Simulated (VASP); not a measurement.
# AlGa2As3 (P6/mmm) in VASP: relaxation of cell and atoms with PBE

Aim: the relaxation of cell and atoms of AlGa2As3 with PBE.

Program: VASP 6.6.1. These are calculated values, not measurements. Logs are shortened: lines on timing, memory, paths and dates and some standing lists are left out, and cuts for length are marked.

## (1) The cell of the first run

It takes space group P6/mmm (No. 191, hexagonal). Conventional cell: a = 6.177 Å, b = 6.177 Å, c = 3.431 Å, α = 90.00°, β = 90.00°, γ = 120.00°. Al (site symmetry 6/mmm) has 2 Al at 3.43 Å and 12 As at 3.53 Å and 6 Ga at 3.57 Å within 4.5 Å. Within 3.6 Å of Ga (site symmetry -6m2) lie 6 As at 2.47 Å and 5 Ga at 3.43 to 3.57 Å and 3 Al at 3.57 Å. Within 3.6 Å of As (site symmetry mmm) lie 4 Ga at 2.47 Å and 6 As at 3.09 to 3.43 Å and 4 Al at 3.53 Å.

The cell was generated, and may not be a known phase.

## (2) Relaxation of cell and atoms, PBE

INCAR reads:

```
PREC = Accurate
ENCUT = 510
EDIFF = 1E-7
ISMEAR = 0
SIGMA = 0.1
LREAL = F
LASPH = T
NELM = 120
ALGO = Normal
ISIF = 3
LWAVE = F
LCHARG = F
GGA = PE
IBRION = 2
NSW = 90
EDIFFG = -0.04
GGA_COMPAT = F
NELMIN = 4
```

KPOINTS reads:

```
regular mesh
0
Gamma
  3 3 6
```

POSCAR reads:

```
AlGa2As3
1.0
    6.1771000400      0.0000000000      0.0000000000
   -3.0885500200      5.3495255500      0.0000000000
    0.0000000000      0.0000000000      3.4309761700
Al Ga As
1 2 3
Direct
    0.0000000000      0.0000000000      0.0000000000
    0.3333333300      0.6666666700      0.0000000000
    0.6666666700      0.3333333300      0.0000000000
    0.5000000000      0.0000000000      0.5000000000
    0.5000000000      0.5000000000      0.5000000000
    0.0000000000      0.5000000000      0.5000000000
```

Potentials or basis: VASP PAW PBE potentials, release 64 (Al, Ga_d, As_d).

Launch:

```sh
$ cat potpaw_PBE.64/Al/POTCAR potpaw_PBE.64/Ga_d/POTCAR potpaw_PBE.64/As_d/POTCAR > POTCAR
$ mpirun -np 1 vasp_std > vasp.out
```

OUTCAR:

```text
PREC = Accurate
   ENCUT = 510
   EDIFF = 1E-7
   ISMEAR = 0
   LREAL = F
   LASPH = T
   NELM = 120
   ISIF = 3
   GGA = PE
   IBRION = 2
   NSW = 90
   EDIFFG = -0.04
   NELMIN = 4

 ion  position               nearest neighbor table
   1  0.000  0.000  0.000-
   2  0.333  0.667  0.000-   4 2.47   4 2.47   6 2.47   6 2.47   5 2.47   5 2.47
   3  0.667  0.333  0.000-   4 2.47   4 2.47   6 2.47   6 2.47   5 2.47   5 2.47
   4  0.500  0.000  0.500-   2 2.47   3 2.47   2 2.47   3 2.47
   5  0.500  0.500  0.500-   2 2.47   3 2.47   2 2.47   3 2.47
   6  0.000  0.500  0.500-   2 2.47   3 2.47   2 2.47   3 2.47

  LATTYP: Found a hexagonal cell.
 ALAT       =     6.1771000400
 C/A-ratio  =     0.5554347749

  Lattice vectors:

 A1 = (   6.1771000400,   0.0000000000,   0.0000000000)
 A2 = (  -3.0885500200,   5.3495255500,   0.0000000000)
 A3 = (   0.0000000000,   0.0000000000,   3.4309761700)

Analysis of symmetry for initial positions (statically):
=====================================================================
 Subroutine PRICEL returns:
 Original cell was already a primitive cell.

 Routine SETGRP: Setting up the symmetry group for a
 hexagonal supercell.

 Subroutine GETGRP returns: Found 24 space group operations
 (whereof 24 operations were pure point group operations)
 out of a pool of 24 trial point group operations.

The static configuration has the point symmetry D_6h.

Analysis of symmetry for dynamics (positions and initial velocities):
=====================================================================
 Subroutine PRICEL returns:
 Original cell was already a primitive cell.

 Routine SETGRP: Setting up the symmetry group for a
 hexagonal supercell.

 Subroutine GETGRP returns: Found 24 space group operations
 (whereof 24 operations were pure point group operations)
 out of a pool of 24 trial point group operations.

The dynamic configuration has the point symmetry D_6h.

 Subroutine INISYM returns: Found 24 space group operations
 (whereof 24 operations are pure point group operations),
 and found     1 'primitive' translations

----------------------------------------------------------------------------------------

                                     Primitive cell

  volume of cell :     113.3751

  direct lattice vectors                    reciprocal lattice vectors
     6.177100040  0.000000000  0.000000000     0.161888264  0.093466233  0.000000000
    -3.088550020  5.349525550  0.000000000     0.000000000  0.186932465  0.000000000
     0.000000000  0.000000000  3.430976170     0.000000000  0.000000000  0.291462240

  length of vectors
     6.177100040  6.177100034  3.430976170     0.186932465  0.186932465  0.291462240

  position of ions in fractional coordinates (direct lattice)
     0.000000000  0.000000000  0.000000000
     0.333333330  0.666666670  0.000000000
     0.666666670  0.333333330  0.000000000
     0.500000000  0.000000000  0.500000000
     0.500000000  0.500000000  0.500000000
     0.000000000  0.500000000  0.500000000

  ion indices of the primitive-cell ions
   primitive index   ion index
                 1           1
                 2           2
                 3           3
                 4           4
                 5           5
                 6           6

----------------------------------------------------------------------------------------

 KPOINTS: regular mesh

Automatic generation of k-mesh.
 Grid dimensions read from file:
 generate k-points for:    3    3    6

 Generating k-lattice:

  Cartesian coordinates                     Fractional coordinates (reciprocal lattice)
     0.053962755  0.031155411  0.000000000     0.333333333  0.000000000  0.000000000
     0.000000000  0.062310822  0.000000000     0.000000000  0.333333333  0.000000000
     0.000000000  0.000000000  0.048577040     0.000000000  0.000000000  0.166666667

  Length of vectors
     0.062310822  0.062310822  0.048577040

  Shift w.r.t. Gamma in fractional coordinates (k-lattice)
     0.000000000  0.000000000  0.000000000

 Subroutine IBZKPT returns following result:
 ===========================================

 Found     12 irreducible k-points:

 Following reciprocal coordinates:
            Coordinates               Weight
  0.000000  0.000000  0.000000      1.000000
  0.333333  0.000000  0.000000      6.000000
  0.333333  0.333333  0.000000      2.000000
  0.000000  0.000000  0.166667      2.000000
  0.333333  0.000000  0.166667     12.000000
  0.333333  0.333333  0.166667      4.000000
  0.000000  0.000000  0.333333      2.000000
  0.333333  0.000000  0.333333     12.000000
  0.333333  0.333333  0.333333      4.000000
  0.000000  0.000000  0.500000      1.000000
  0.333333  0.000000  0.500000      6.000000
  0.333333  0.333333  0.500000      2.000000
   k-points           NKPTS =     12   k-points in BZ     NKDIM =     12   number of bands    NBANDS=     44
   number of dos      NEDOS =    301   number of ions     NIONS =      6
   total plane-waves  NPLWV =  64512
   dimension x,y,z NGX =    48 NGY =   48 NGZ =   28
   dimension x,y,z NGXF=    96 NGYF=   96 NGZF=   56
   ions per type =               1   2   3
   NGX,Y,Z   is equivalent  to a cutoff of  12.92, 12.92, 13.57 a.u.
   NGXF,Y,Z  is equivalent  to a cutoff of  25.84, 25.84, 27.13 a.u.
 SYSTEM =  unknown system
   PREC   = accura    normal or accurate (medium, high low for compatibility)
   ISTART =      0    job   : 0-new  1-cont  2-samecut
   ICHARG =      2    charge: 1-file 2-atom 10-const
   ISPIN  =      1    spin polarized calculation?
   LNONCOLLINEAR =      F non collinear calculations
   LSORBIT =      F    spin-orbit coupling
   LASPH  =      T    aspherical Exc in radial PAW
   ENCUT  =  510.0 eV  37.48 Ry    6.12 a.u.  11.37 11.37  6.32*2*pi/ulx,y,z
   NELM   =    120;   NELMIN=  4; NELMDL= -5     # of ELM steps
   EDIFF  = 0.1E-06   stopping-criterion for ELM
   LREAL  =      F    real-space projection
   EDIFFG = -.4E-01   stopping-criterion for IOM
   NSW    =     90    number of steps for IOM
   IBRION =      2    ionic relax: 0-MD 1-quasi-New 2-CG
   NFREE  =      1    steps in history (QN), initial steepest desc. (CG)
   ISIF   =      3    stress and relaxation
   ISYM   =      2    0-nonsym 1-usesym 2-fastsym
   POTIM  = 0.5000    time-step for ionic-motion
   TEBEG  =    0.0;   TEEND  =   0.0 temperature during run
   PSTRESS=    0.0 pullay stress
   NELECT =      74.0000    total number of electrons
   NUPDOWN=      -1.0000    fix difference up-down
   EMIN   =  10.00;   EMAX   =-10.00  energy-range for DOS
   EFERMI =   0.00;   METHOD = LEGACY
   ISMEAR =     0;   SIGMA  =   0.10  broadening in eV -4-tet -1-fermi 0-gaus
   EFERMI_NEDOS =   21; number of points for ismear=-14 and -15
   IALGO  =     38    algorithm
   IMIX   =      4    mixing-type and parameters
     AMIX     =   0.40;   BMIX     =  1.00
     AMIX_MAG =   1.60;   BMIX_MAG =  1.00
  volume/ion in A,a.u.               =      18.90       127.52
  Fermi-wavevector in a.u.,A,eV,Ry     =   1.420080  2.683562 27.437886  2.016628
  Thomas-Fermi vector in A             =   2.541033
   LORBIT       =      0    0 simple, 1 ext, 2 COOP (PROOUT), +10 PAW based schemes
   GGA     = PE    functional components
   LHFCALC =     F    Hartree Fock is set to
   AEXX    =    0.0000 exact exchange contribution
   IVDW    =     0    specifies the selected vdW correction
   LEPSILON=     F    determine dielectric tensor
   LRPA    =     F    only Hartree local field effects (RPA)
 conjugate gradient relaxation of ions
 non-spin polarized calculation
 Gauss-broadening in eV      SIGMA  =   0.10
  energy-cutoff  :      510.00
  volume of cell :      113.38
 maximum number of plane-waves:      2988
 NGX is ok and might be reduce to    48

--------------------------------------- Ionic step        1  -------------------------------------------

 number of electron      74.0000002 magnetization

 Free energy of the ion-electron system (eV)
  ---------------------------------------------------
  ext. energy  EPLUGINS =         0.00000000
  ---------------------------------------------------
  free energy    TOTEN  =       -20.33240685 eV

  energy without entropy =      -20.31362651  energy(sigma->0) =      -20.32301668

 E-fermi :   4.9770     XC(G=0): -10.8952

 val. band max:        4.9726856482   @ k =   0.3333   0.3333   0.1667
 cond. band min:       5.0883106300   @ k =   0.0000   0.0000   0.1667
 fundamental gap:      0.1156249819
 Fermi energy:         4.9770250318

 k-point     1 :       0.0000    0.0000    0.0000
  band No.  band energies     occupation
      1     -30.5995      2.00000
      2     -30.5874      2.00000
      3     -30.5874      2.00000
      4     -30.5772      2.00000
      5     -30.5727      2.00000
      6     -30.5727      2.00000
[... 735 lines left out ...]
 POSITION                                       TOTAL-FORCE (eV/Angst)
 -----------------------------------------------------------------------------------
      0.00000      0.00000      0.00000        -0.000000     -0.000000      0.000000
     -0.00000      3.80310      3.67933         0.000000     -0.000000      0.000000
      3.29358      1.90155      0.00000        -0.000000      0.000000     -0.000000
      3.29358     -0.00000      1.83967        -0.000000      0.000000      0.000000
      1.64679      2.85233      1.83967        -0.000000      0.000000      0.000000
     -1.64679      2.85233      1.83967        -0.000000     -0.000000      0.000000
 -----------------------------------------------------------------------------------
    total drift:                               -0.000000      0.000000     -0.000000

  FREE ENERGIE OF THE ION-ELECTRON SYSTEM (eV)
  ---------------------------------------------------
  free  energy   TOTEN  =       -21.3579605455 eV

  energy  without entropy=      -21.3397957675  energy(sigma->0) =      -21.34887816

--------------------------------------- Ionic step        6  -------------------------------------------

 number of electron      73.9999972 magnetization

 Free energy of the ion-electron system (eV)
  ---------------------------------------------------
  ext. energy  EPLUGINS =         0.00000000
  ---------------------------------------------------
  free energy    TOTEN  =       -21.35841059 eV

  energy without entropy =      -21.34011036  energy(sigma->0) =      -21.34926048

 E-fermi :   3.3471     XC(G=0):  -9.9571

 val. band max:        3.3035639607   @ k =   0.0000   0.0000   0.1667
 cond. band min:       3.3526678922   @ k =   0.3333   0.0000   0.3333
 fundamental gap:      0.0491039315
 Fermi energy:         3.3471325747

 k-point     1 :       0.0000    0.0000    0.0000
  band No.  band energies     occupation
      1     -32.1901      2.00000
      2     -32.1828      2.00000
      3     -32.1828      2.00000
      4     -32.1761      2.00000
      5     -32.1761      2.00000
      6     -32.1692      2.00000
[... 566 lines left out ...]
 VOLUME and BASIS-vectors are now :
 -----------------------------------------------------------------------------
  energy-cutoff  :      510.00
  volume of cell :      138.35
      direct lattice vectors                 reciprocal lattice vectors
     6.597253432  0.000000000  0.000000000     0.151578230  0.087513732  0.000000000
    -3.298626716  5.713389060  0.000000000     0.000000000  0.175027464  0.000000000
     0.000000000 -0.000000000  3.670499549     0.000000000 -0.000000000  0.272442480

 POSITION                                       TOTAL-FORCE (eV/Angst)
 -----------------------------------------------------------------------------------
      6.59725      0.00000      0.00000         0.000000     -0.000000      0.000000
     -0.00000      3.80893      0.00000         0.000000      0.000000     -0.000000
      3.29863      1.90446      0.00000        -0.000000     -0.000000      0.000000
      3.29863     -0.00000      1.83525         0.000000      0.000000      0.000000
      1.64931      2.85669      1.83525         0.000000      0.000000      0.000000
      4.94794      2.85669      1.83525         0.000000      0.000000      0.000000
 -----------------------------------------------------------------------------------
    total drift:                                0.000000     -0.000000     -0.000000

  FREE ENERGIE OF THE ION-ELECTRON SYSTEM (eV)
  ---------------------------------------------------
  free  energy   TOTEN  =       -21.3584105946 eV

  energy  without entropy=      -21.3401103596  energy(sigma->0) =      -21.34926048

 reached required accuracy - stopping structural energy minimisation
```

Wall time 6.4 min (1 thread of AMD EPYC 7R13 (Zen 3), shared host); peak memory 0.24 GiB.

What came out:

```yaml
Free_energy: -21.3584 eV
Relaxed_volume: 23.06 Å³/atom
Relaxed_cell: a = 6.597 Å, b = 6.597 Å, c = 3.670 Å, α = 90.00°, β = 90.00°, γ = 120.00°
Space_group_after_relaxing_to_0.1_Å: P6/mmm (No. 191)
Energy_gained_by_relaxing: 171.0 meV/atom
Ionic_steps: 6
Pressure_after_relaxing: -0.1 GPa
Band_gap_on_the_k_mesh: zero (bands 37 and 38 overlap by 1.43 eV)
```

Stress tensor (GPa, compression positive):
```
-0.10  0.00  0.00
 0.00 -0.10  0.00
 0.00  0.00 -0.20
```

Step by step:
```
step  energy change (eV)  largest force (eV/Å)  pressure (GPa)  volume (Å³)
   1              0.0000                0.0000           15.61       113.38
   2             -0.9428                0.0000           -2.80       146.33
   3             -1.0236                0.0000            0.10       137.61
   4             -1.0235                0.0000           -0.11       138.12
   5             -1.0256                0.0000           -0.13       138.26
   6             -1.0260                0.0000           -0.14       138.35
```

Final structure:
```
CELL_PARAMETERS angstrom
6.59725 0.00000 0.00000
-3.29863 5.71339 0.00000
0.00000 0.00000 3.67050
ATOMIC_POSITIONS crystal
Al 0.00000 0.00000 0.00000
Ga 0.33333 0.66667 0.00000
Ga 0.66667 0.33333 0.00000
As 0.50000 0.00000 0.50000
As 0.50000 0.50000 0.50000
As 0.00000 0.50000 0.50000
```

Levels at points of the mesh, in eV from the Fermi level:
```tsv
k point	band 34	band 35	band 36	band 37	band 38	band 39	band 40	band 41
(0.00, 0.00, 0.00)	-1.12	0.67	0.67	0.92	0.92	1.39	3.06	3.40
(0.00, 0.00, 0.50)	-2.36	-2.27	-2.27	-0.25	0.13	0.13	2.04	2.13
```

Caveat: the k points lie up to 0.37 Å⁻¹ apart in the final cell, too coarse for converged energies and pressures of a metal; the volume moved by over 15 % at a fixed basis, so the end points are rough.

The gap in the log of VASP goes by the Fermi energy; the results here count the filled bands.